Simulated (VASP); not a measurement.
## WS2: single point with r2SCAN

The system is WS2.

```
W S
1.0
     1.58589    0.91561    6.23747
    -1.58589    0.91561    6.23747
     0.00000   -1.83122    6.23747
W S
1 2
Direct
  0.99999 0.99999 0.99999
  0.41680 0.41680 0.41680
  0.24988 0.24988 0.24988
```

- Program: VASP 6.6.1
- Task: single point
- Functional: r2SCAN
- Potentials or basis: VASP PAW PBE potentials, release 64 (W_sv, S)
- Cutoff: 520 eV
- k mesh: 10 × 10 × 10
- Occupations: gaussian, width 0.01 eV
- Spin: no spin polarisation
- Dipole correction: no
- Further INCAR settings: ALGO = Normal; EDIFF = 1e-06; NBANDS = 20

```yaml
Pressure: 1.4 GPa
Largest_force: 0.031 eV/Å
Band_gap_on_the_k_mesh: 1.25 eV (least direct gap 2.32 eV)
```

Forces in eV/Å, atoms in the order of the input:
```
W    0.000  0.000  0.000
S    0.000  0.000 -0.031
S    0.000  0.000  0.031
```

Stress tensor (GPa, compression positive):
```
1.52 0.00 0.00
0.00 1.52 0.00
0.00 0.00 1.24
```

Levels at points of the mesh, in eV from the valence-band top:
```csv
k point,band 10,band 11,band 12,band 13,band 14,band 15,band 16,band 17
"(0.00, 0.00, 0.00)",-2.45,-2.45,-1.73,-1.17,2.37,2.37,2.63,2.63
"(0.50, 0.00, 0.00)",-4.35,-2.72,-2.01,-1.76,2.39,2.73,3.92,4.10
"(0.50, 0.50, 0.00)",-4.28,-3.27,-2.18,-1.61,2.35,2.87,3.50,4.55
"(0.50, 0.50, 0.50)",-3.73,-2.42,-2.42,0.00,2.45,2.45,2.51,2.51
```

It took 34 min on 1 thread of Intel Xeon 8259CL, on a shared host, peak memory 0.44 GiB.

Caveat: the PAW data sets were made with another functional, which shifts forces and pressure a little; spin-orbit coupling is left out, which moves the levels of the heavy elements. A k mesh can miss the band edges.
